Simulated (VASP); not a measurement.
# SnTe (P1) in VASP: further runs

The runs below take SnTe through single point, with PBEsol.

All numbers are computed with VASP 6.6.1; they aren't measurements. Logs are shortened: lines on timing, memory, paths and dates and some standing lists are left out, and cuts for length are marked.

## 1. The cell of the first run

The typed cell holds 2 atoms: a = 5.115 Å, b = 4.817 Å, c = 5.134 Å, α = 60.99°, β = 60.94°, γ = 60.74°.

## 2. Single point, PBEsol

Input file INCAR:

```
SYSTEM = SnTe
PREC     = Accurate       ! precision mode
ENCUT    = 500            ! plane-wave cutoff, eV
EDIFF    = 1E-6           ! SCF threshold, eV
ISMEAR   = -1             ! smearing method
SIGMA    = 0.05           ! smearing width, eV
LREAL    = .FALSE.        ! projectors in reciprocal space
LASPH    = .TRUE.         ! aspherical terms in the spheres
NELM     = 120            ! most SCF steps
ALGO     = Normal         ! electronic algorithm
ISIF     = 2              ! what is computed and relaxed
LWAVE    = .FALSE.        ! write WAVECAR
LCHARG   = .FALSE.        ! write CHGCAR
GGA      = PS             ! functional
NBANDS   = 17             ! bands
GGA_COMPAT= .FALSE.
```

Input file KPOINTS:

```
Automatic mesh
0
G
  4 4 4
  0 0 0
```

Input file POSCAR:

```
SnTe
1.0
   -0.0965600000      3.6660900000      3.5651100000
    3.4024600000      0.0587000000      3.4098500000
    3.5745200000      3.6828900000     -0.1133600000
Sn Te
1 1
Direct
    0.9944490950      0.0091122281      0.9985627993
    0.7534500000      0.7535400000      0.7472100000
```

Potentials or basis: VASP PAW PBE potentials, release 64 (Sn_d, Te).

Command:

```bash
> cat potpaw_PBE.64/Sn_d/POTCAR potpaw_PBE.64/Te/POTCAR > POTCAR
> mpirun -np 1 vasp_std > vasp.out
```

OUTCAR:

```text
SYSTEM = SnTe
   PREC = Accurate
   ENCUT = 500
   EDIFF = 1E-6
   ISMEAR = -1
   LREAL = .FALSE.
   LASPH = .TRUE.
   NELM = 120
   ISIF = 2
   GGA = PS

 ion  position               nearest neighbor table
   1  0.994  0.009  0.999-   2 2.96   2 3.04   2 3.18   2 3.20
   2  0.753  0.754  0.747-   1 2.96   1 3.04   1 3.18   1 3.20

  Warning from LATTYP: Got some problem with cell dimensions!
  Tried to take original basis but could not verify dimensions!
  LATTYP: Found a triclinic cell.
 ALAT       =     5.0574070929
 B/A-ratio  =     1.0275910817
 C/A-ratio  =     0.9525416851
 COS(alpha) =     0.0020507461
 COS(beta)  =     0.4603380800
 COS(gamma) =     0.5194428496

  Lattice vectors:

 A1 = (   0.1720600000,   3.6241900000,  -3.5232100000)
 A2 = (   3.6710800000,   0.0168000000,  -3.6784700000)
 A3 = (  -3.4024600000,  -0.0587000000,  -3.4098500000)

Analysis of symmetry for initial positions (statically):
=====================================================================
 Subroutine PRICEL returns:
 Original cell was already a primitive cell.

 Routine SETGRP: Setting up the symmetry group for a
 triclinic supercell.

 Subroutine GETGRP returns: Found  1 space group operations
 (whereof  1 operations were pure point group operations)
 out of a pool of  2 trial point group operations.

The static configuration has the point symmetry C_1 .

Analysis of symmetry for dynamics (positions and initial velocities):
=====================================================================
 Subroutine PRICEL returns:
 Original cell was already a primitive cell.

 Routine SETGRP: Setting up the symmetry group for a
 triclinic supercell.

 Subroutine GETGRP returns: Found  1 space group operations
 (whereof  1 operations were pure point group operations)
 out of a pool of  2 trial point group operations.

The dynamic configuration has the point symmetry C_1 .

 Subroutine INISYM returns: Found  1 space group operations
 (whereof  1 operations are pure point group operations),
 and found     1 'primitive' translations

----------------------------------------------------------------------------------------

                                     Primitive cell

  volume of cell :      91.2376

  direct lattice vectors                    reciprocal lattice vectors
    -0.096560000  3.666090000  3.565110000    -0.137714626  0.137819004  0.135043632
     3.402460000  0.058700000  3.409850000     0.148463910 -0.139554374  0.147528286
     3.574520000  3.682890000 -0.113360000     0.134720120  0.136559868 -0.136779003

  length of vectors
     5.114640655  4.817391074  5.133587680     0.237057332  0.251558246  0.235598395

  position of ions in fractional coordinates (direct lattice)
     0.994449095  0.009112228  0.998562799
     0.753450000  0.753540000  0.747210000

  ion indices of the primitive-cell ions
   primitive index   ion index
                 1           1
                 2           2

----------------------------------------------------------------------------------------

 KPOINTS: Automatic mesh

Automatic generation of k-mesh.
 Grid dimensions read from file:
 generate k-points for:    4    4    4

 Generating k-lattice:

  Cartesian coordinates                     Fractional coordinates (reciprocal lattice)
    -0.034428656  0.034454751  0.033760908     0.250000000  0.000000000  0.000000000
     0.037115977 -0.034888593  0.036882072    -0.000000000  0.250000000  0.000000000
     0.033680030  0.034139967 -0.034194751    -0.000000000 -0.000000000  0.250000000

  Length of vectors
     0.059264333  0.062889561  0.058899599

  Shift w.r.t. Gamma in fractional coordinates (k-lattice)
     0.000000000  0.000000000  0.000000000

 Subroutine IBZKPT returns following result:
 ===========================================

 Found     36 irreducible k-points:

 Following reciprocal coordinates:
            Coordinates               Weight
  0.000000  0.000000  0.000000      1.000000
  0.250000 -0.000000  0.000000      2.000000
  0.500000 -0.000000  0.000000      1.000000
  0.000000  0.250000 -0.000000      2.000000
  0.250000  0.250000  0.000000      2.000000
  0.500000  0.250000  0.000000      2.000000
[... 16 lines left out ...]
  0.000000 -0.250000  0.250000      2.000000
  0.250000 -0.250000  0.250000      2.000000
 [... further k-points ...]
   k-points           NKPTS =     36   k-points in BZ     NKDIM =     36   number of bands    NBANDS=     17
   number of dos      NEDOS =    301   number of ions     NIONS =      2
   total plane-waves  NPLWV =  57600
   dimension x,y,z NGX =    40 NGY =   36 NGZ =   40
   dimension x,y,z NGXF=    80 NGYF=   72 NGZF=   80
   ions per type =               1   1
   NGX,Y,Z   is equivalent  to a cutoff of  13.00, 12.42, 12.95 a.u.
   NGXF,Y,Z  is equivalent  to a cutoff of  26.00, 24.85, 25.91 a.u.
 SYSTEM =  SnTe
   PREC   = accura    normal or accurate (medium, high low for compatibility)
   ISTART =      0    job   : 0-new  1-cont  2-samecut
   ICHARG =      2    charge: 1-file 2-atom 10-const
   ISPIN  =      1    spin polarized calculation?
   LNONCOLLINEAR =      F non collinear calculations
   LSORBIT =      F    spin-orbit coupling
   LASPH  =      T    aspherical Exc in radial PAW
   ENCUT  =  500.0 eV  36.75 Ry    6.06 a.u.   9.33  8.78  9.36*2*pi/ulx,y,z
   NELM   =    120;   NELMIN=  2; NELMDL= -5     # of ELM steps
   EDIFF  = 0.1E-05   stopping-criterion for ELM
   LREAL  =      F    real-space projection
   EDIFFG = 0.1E-04   stopping-criterion for IOM
   NSW    =      0    number of steps for IOM
   IBRION =     -1    ionic relax: 0-MD 1-quasi-New 2-CG
   NFREE  =      0    steps in history (QN), initial steepest desc. (CG)
   ISIF   =      2    stress and relaxation
   ISYM   =      2    0-nonsym 1-usesym 2-fastsym
   POTIM  = 0.5000    time-step for ionic-motion
   TEBEG  =    0.0;   TEEND  =   0.0 temperature during run
   PSTRESS=    0.0 pullay stress
   NELECT =      20.0000    total number of electrons
   NUPDOWN=      -1.0000    fix difference up-down
   EMIN   =  10.00;   EMAX   =-10.00  energy-range for DOS
   EFERMI =   0.00;   METHOD = LEGACY
   ISMEAR =    -1;   SIGMA  =   0.05  broadening in eV -4-tet -1-fermi 0-gaus
   EFERMI_NEDOS =   21; number of points for ismear=-14 and -15
   IALGO  =     38    algorithm
   IMIX   =      4    mixing-type and parameters
     AMIX     =   0.40;   BMIX     =  1.00
     AMIX_MAG =   1.60;   BMIX_MAG =  1.00
  volume/ion in A,a.u.               =      45.62       307.85
  Fermi-wavevector in a.u.,A,eV,Ry     =   0.987098  1.865344 13.256999  0.974362
  Thomas-Fermi vector in A             =   2.118527
   LORBIT       =      0    0 simple, 1 ext, 2 COOP (PROOUT), +10 PAW based schemes
   GGA     = PS    functional components
   LHFCALC =     F    Hartree Fock is set to
   AEXX    =    0.0000 exact exchange contribution
   IVDW    =     0    specifies the selected vdW correction
   LEPSILON=     F    determine dielectric tensor
   LRPA    =     F    only Hartree local field effects (RPA)
 non-spin polarized calculation
  energy-cutoff  :      500.00
  volume of cell :       91.24
 maximum number of plane-waves:      2342
 NGX is ok and might be reduce to    40

 number of electron      20.0000001 magnetization

 Free energy of the ion-electron system (eV)
  ---------------------------------------------------
  ext. energy  EPLUGINS =         0.00000000
  ---------------------------------------------------
  free energy    TOTEN  =        -7.63223446 eV

  energy without entropy =       -7.62371714  energy(sigma->0) =       -7.62797580

 E-fermi :   3.3365     XC(G=0):  -7.7782

 val. band max:        3.3245088256   @ k =   0.5000  -0.2500   0.2500
 cond. band min:       3.3788099150   @ k =   0.5000   0.0000   0.5000
 fundamental gap:      0.0543010895
 Fermi energy:         3.3364847142

 k-point     1 :       0.0000    0.0000    0.0000
  band No.  band energies     occupation
      1     -18.4030      2.00000
      2     -18.3999      2.00000
      3     -18.3935      2.00000
      4     -18.3853      2.00000
      5     -18.3802      2.00000
      6      -8.4800      2.00000
[... 9 lines left out ...]
     16       9.9323      0.00000
     17      10.5655      0.00000

 k-point     2 :       0.2500   -0.0000    0.0000
  band No.  band energies     occupation
      1     -18.4032      2.00000
      2     -18.3994      2.00000
      3     -18.3927      2.00000
      4     -18.3852      2.00000
      5     -18.3805      2.00000
      6      -8.2595      2.00000
[... 9 lines left out ...]
     16       9.4746      0.00000
     17      10.2807      0.00000

 k-point     3 :       0.5000   -0.0000    0.0000
  band No.  band energies     occupation
      1     -18.4036      2.00000
      2     -18.3987      2.00000
      3     -18.3921      2.00000
      4     -18.3851      2.00000
      5     -18.3807      2.00000
      6      -7.9924      2.00000
[... 9 lines left out ...]
     16      10.1164      0.00000
     17      10.5245      0.00000

 k-point     4 :       0.0000    0.2500   -0.0000
  band No.  band energies     occupation
      1     -18.4025      2.00000
      2     -18.3993      2.00000
      3     -18.3949      2.00000
      4     -18.3851      2.00000
      5     -18.3790      2.00000
      6      -8.1752      2.00000
[... 9 lines left out ...]
     16       9.0925      0.00000
     17      10.6370      0.00000

 k-point     5 :       0.2500    0.2500    0.0000
  band No.  band energies     occupation
      1     -18.4019      2.00000
      2     -18.3997      2.00000
      3     -18.3943      2.00000
      4     -18.3856      2.00000
      5     -18.3790      2.00000
      6      -8.1250      2.00000
[... 9 lines left out ...]
     16      10.2475      0.00000
     17      11.9835      0.00000

 k-point     6 :       0.5000    0.2500    0.0000
  band No.  band energies     occupation
      1     -18.4027      2.00000
      2     -18.3989      2.00000
      3     -18.3934      2.00000
      4     -18.3855      2.00000
      5     -18.3792      2.00000
      6      -7.8365      2.00000
[... 9 lines left out ...]
     16      10.2717      0.00000
     17      11.6800      0.00000

 k-point     7 :      -0.2500    0.2500   -0.0000
  band No.  band energies     occupation
      1     -18.4029      2.00000
      2     -18.3989      2.00000
      3     -18.3939      2.00000
      4     -18.3850      2.00000
      5     -18.3792      2.00000
      6      -7.8994      2.00000
[... 9 lines left out ...]
     16      10.1837      0.00000
     17      11.5295      0.00000

 k-point     8 :       0.0000    0.5000   -0.0000
  band No.  band energies     occupation
      1     -18.4020      2.00000
      2     -18.3988      2.00000
      3     -18.3964      2.00000
      4     -18.3848      2.00000
      5     -18.3776      2.00000
      6      -7.7753      2.00000
[... 9 lines left out ...]
     16       9.9759      0.00000
     17      10.5949      0.00000
[... 203 lines left out ...]
      1     -18.4015      2.00000
      2     -18.4001      2.00000
      3     -18.3947      2.00000
      4     -18.3854      2.00000
      5     -18.3777      2.00000
      6      -7.7156      2.00000
[... 9 lines left out ...]
     16      10.6266      0.00000
     17      11.1607      0.00000

 k-point    20 :       0.2500    0.5000    0.2500
  band No.  band energies     occupation
      1     -18.4025      2.00000
      2     -18.3983      2.00000
      3     -18.3956      2.00000
      4     -18.3856      2.00000
      5     -18.3778      2.00000
      6      -7.8221      2.00000
[... 9 lines left out ...]
     16      10.4135      0.00000
     17      11.6365      0.00000

 k-point    21 :       0.5000    0.5000    0.2500
  band No.  band energies     occupation
      1     -18.4022      2.00000
      2     -18.3988      2.00000
      3     -18.3947      2.00000
      4     -18.3860      2.00000
      5     -18.3778      2.00000
      6      -7.7557      2.00000
[... 9 lines left out ...]
     16      10.6078      0.00000
     17      11.2926      0.00000

 k-point    22 :      -0.2500    0.5000    0.2500
  band No.  band energies     occupation
      1     -18.4013      2.00000
      2     -18.3997      2.00000
      3     -18.3946      2.00000
      4     -18.3859      2.00000
      5     -18.3777      2.00000
      6      -7.6455      2.00000
[... 9 lines left out ...]
     16      11.3250      0.00000
     17      11.5325      0.00000

 k-point    23 :       0.0000   -0.2500    0.2500
  band No.  band energies     occupation
      1     -18.4025      2.00000
      2     -18.3992      2.00000
      3     -18.3940      2.00000
      4     -18.3849      2.00000
      5     -18.3791      2.00000
      6      -7.8970      2.00000
[... 9 lines left out ...]
     16      10.0686      0.00000
     17      11.4805      0.00000

 k-point    24 :       0.2500   -0.2500    0.2500
  band No.  band energies     occupation
      1     -18.4044      2.00000
      2     -18.3977      2.00000
      3     -18.3934      2.00000
      4     -18.3845      2.00000
      5     -18.3794      2.00000
      6      -7.7479      2.00000
[... 9 lines left out ...]
     16      10.4134      0.00000
     17      11.2947      0.00000

 [... further k-points ...]

------------------------ aborting loop because EDIFF is reached ----------------------------------------

  FORCE on cell =-STRESS in cart. coord.  units (eV):
  Direction    XX          YY          ZZ          XY          YZ          ZX
  --------------------------------------------------------------------------------------
  -------------------------------------------------------------------------------------
  Total       -0.5642608     -0.4445667     -0.5619074     -0.0461686     -0.1543280      0.1952777
  in kB       -9.9086952     -7.8068075     -9.8673680     -0.8107428     -2.7100748      3.4291709
  external PRESSURE =      -9.1942902 kB  Pullay stress =       0.0000000 kB

 VOLUME and BASIS-vectors are now :
 -----------------------------------------------------------------------------
  energy-cutoff  :      500.00
  volume of cell :       91.24
      direct lattice vectors                 reciprocal lattice vectors
    -0.096560000  3.666090000  3.565110000    -0.137714626  0.137819004  0.135043632
     3.402460000  0.058700000  3.409850000     0.148463910 -0.139554374  0.147528286
     3.574520000  3.682890000 -0.113360000     0.134720120  0.136559868 -0.136779003

 POSITION                                       TOTAL-FORCE (eV/Angst)
 -----------------------------------------------------------------------------------
      3.50436      7.32387      3.46319        -0.131586      0.307161     -0.062660
      5.16205      5.55834      5.17089         0.131586     -0.307161      0.062660
 -----------------------------------------------------------------------------------
    total drift:                                0.000094      0.000108     -0.000234

  FREE ENERGIE OF THE ION-ELECTRON SYSTEM (eV)
  ---------------------------------------------------
  free  energy   TOTEN  =        -7.6322344634 eV

  energy  without entropy=       -7.6237171424  energy(sigma->0) =       -7.62797580
```

It took 67 s on 1 thread of Intel Xeon 8481C, shared host; peak memory 0.25 GiB.

Results:

- Free energy: -7.6322 eV
- Pressure: -0.9 GPa
- Largest force: 0.340 eV/Å
- Band gap on the k mesh: zero (bands 10 and 11 overlap by 0.05 eV)

Forces on the atoms (eV/Å):
```
Sn  -0.132  0.307 -0.063
Te   0.132 -0.307  0.063
```

Caveat: the k points lie up to 0.40 Å⁻¹ apart; semilocal functionals underestimate gaps, and a narrow one can read as zero; the PAW data sets were made with another functional, which shifts forces and pressure a little; spin-orbit coupling is left out, which moves the levels of the heavy elements.

## 3. Single point, PBEsol

Input file INCAR:

```
SYSTEM = SnTe
PREC = Accurate
ENCUT = 500
EDIFF = 1E-6
ISMEAR = -1
SIGMA = 0.05
LREAL = .FALSE.
LASPH = .TRUE.
NELM = 120
ALGO = Normal
ISIF = 2
LWAVE = .FALSE.
LCHARG = .TRUE.
GGA = PS
LELF = .TRUE.
LVHAR = .TRUE.
NBANDS = 17
GGA_COMPAT = .FALSE.
```

Input file KPOINTS:

```
regular mesh
0
G
  4 4 4
  0 0 0
```

Edit POSCAR of step 2 so:

```diff
@@ -8,3 +8,3 @@
 Direct
-    0.9944490950      0.0091122281      0.9985627993
+    0.9937600000      0.0098100000      0.9978800000
     0.7534500000      0.7535400000      0.7472100000
```

Potentials or basis: VASP PAW PBE potentials, release 64 (Sn_d, Te).

Command:

```bash
> cat potpaw_PBE.64/Sn_d/POTCAR potpaw_PBE.64/Te/POTCAR > POTCAR
> mpirun -np 1 vasp_std > vasp.out
```

Run time: 41 s. Hardware: 1 thread of Intel Xeon 8481C, shared host; peak memory 0.25 GiB.

Results (log left out):

* Free energy: -7.6307 eV
* Pressure: -0.9 GPa
* Largest force: 0.353 eV/Å
* Band gap on the k mesh: zero (bands 10 and 11 overlap by 0.06 eV)

Forces on the atoms (eV/Å):
```
Sn  -0.132  0.321 -0.064
Te   0.132 -0.321  0.064
```

Stress tensor (GPa, compression positive):
```
-0.98 -0.08  0.37
-0.08 -0.76 -0.27
 0.37 -0.27 -0.98
```

Levels at points of the mesh, in eV from the Fermi level:
| k point | band 7 | band 8 | band 9 | band 10 | band 11 | band 12 | band 13 | band 14 |
| --- | --- | --- | --- | --- | --- | --- | --- | --- |
| (0.00, 0.00, 0.00) | -5.18 | -2.19 | -2.11 | -1.90 | 0.57 | 0.95 | 1.34 | 3.95 |
| (0.50, 0.00, 0.00) | -6.96 | -2.65 | -2.54 | -2.16 | 1.49 | 2.06 | 3.22 | 5.53 |
| (0.00, 0.50, 0.00) | -7.36 | -2.86 | -2.54 | -2.22 | 1.53 | 1.91 | 3.73 | 5.46 |
| (0.50, 0.50, 0.00) | -7.52 | -3.39 | -3.28 | -0.83 | -0.06 | 3.88 | 3.94 | 5.45 |
| (0.00, 0.00, 0.50) | -7.04 | -2.63 | -2.48 | -2.05 | 1.47 | 2.14 | 3.22 | 5.55 |
| (0.50, 0.00, 0.50) | -7.53 | -3.31 | -3.17 | -0.69 | 0.04 | 3.87 | 3.96 | 5.19 |
| (0.00, 0.50, 0.50) | -7.51 | -3.36 | -3.33 | -0.84 | -0.07 | 3.88 | 3.93 | 5.45 |
| (0.50, 0.50, 0.50) | -7.24 | -2.86 | -2.43 | -2.19 | 1.42 | 2.05 | 3.53 | 5.47 |

Caveat: the k points lie up to 0.40 Å⁻¹ apart; semilocal functionals underestimate gaps, and a narrow one can read as zero; the PAW data sets were made with another functional, which shifts forces and pressure a little; spin-orbit coupling is left out, which moves the levels of the heavy elements.

(Continued in part 2 of 2.)

The gap in the log of VASP goes by the Fermi energy; the results here count the filled bands.